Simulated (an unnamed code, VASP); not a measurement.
## Two plane-wave programs on SnSe2

The input INCAR:

```
  PREC = Accurate
  ENCUT = 600
  EDIFF = 1E-6
  ISMEAR = 0
  SIGMA = 0.1
  LREAL = False
  LASPH = True
  NELM = 80
  ALGO = Normal
  ISIF = 3
  LWAVE = False
  LCHARG = False
  GGA = PE
  IVDW = 12
  IBRION = 2
  NSW = 90
  EDIFFG = -0.04
```

File KPOINTS:

```
regular mesh
0
Gamma
  6 6 4
```

File POSCAR:

```
SnSe2
1.0
    3.1117827600      0.0000000000      0.0000000000
   -1.5558913800      2.6948829300      0.0000000000
    0.0000000000      0.0000000000      6.1928460600
Sn Se
1 2
Direct
    0.0000000000      0.0000000000      0.5000000000
    0.3333333300      0.6666666700      0.2543257100
    0.3333333300      0.6666666700      0.7456742900
```

Input for the unnamed code:

```yaml
crystal:
  lattice:
    - [3.11178276, 0.0, 0.0]
    - [-1.55589138, 2.69488293, 0.0]
    - [0.0, 0.0, 6.19284606]
  atoms:
    - { symbol: Sn, position: [0.0, 0.0, 0.5] }
    - { symbol: Se, position: [0.33333333, 0.66666667, 0.25432571] }
    - { symbol: Se, position: [0.33333333, 0.66666667, 0.74567429] }
basis:
  ecutwfc: 420
kpoints:
  mp_grid: { grid: [6, 6, 4] }
hamiltonian:
  xc: pbe
  dispersion: d3bj
scf:
  occupations: { method: gaussian, width: 0.1 }
  lower_state_search: "off"
output:
  forces: true
  stress: true
  eigenvalues: true
relax:
  adjacent_minimum: "off"
  f_tol: 0.04
  max_steps: 70
  cell: { stress_tol: 0.4 }
```

Alike in both runs: task relaxation of cell and atoms; functional PBE; dispersion D3(BJ); k mesh 6 × 6 × 4; occupations gaussian, width 0.1 eV; no spin polarisation.

```csv
,VASP,unnamed code
version,VASP 6.6.1,unnamed code
potentials or method,"VASP PAW PBE potentials, release 64 (Sn_d, Se), cutoff 600 eV","scalar-relativistic, plane waves, PAW"
valence electrons in the cell,26,46
```

VASP gave:

| Quantity | Value |
| --- | --- |
| gap on the k mesh at the Fermi level, each at its own relaxed structure (eV) | 0.43 |
| relaxed volume (Å³/atom) | 29.52 |
| relaxed length of the cell vector where the two differ most in proportion (Å) | 4.212 |

Task: What did the unnamed code give for the same quantities?

Result: gap on the k mesh at the Fermi level, each at its own relaxed structure (eV): 0.41; relaxed volume (Å³/atom): 29.45; relaxed length of the cell vector where the two differ most in proportion (Å): 4.208.

VASP's potentials hold 26 valence electrons a cell and the unnamed code's 46, so a difference there can come from the potentials and not from the codes.

Noted on VASP's run: the volume moved by over 15 %.

Cost of the runs:

- unnamed code: 57 s of wall time on 1 thread of an Intel Xeon Platinum 8259CL (Skylake/Cascade Lake), started by `dft run input.yaml --threads 1 --pin off --max-ram 2048MiB --backend cpu --events-out ev --progress --plain --runs-dir out`.

Each time is that of a single run on a host shared with other jobs, which can slow it. The unnamed code's time covers its whole relaxation, of 14 steps. The unnamed code was a development build.
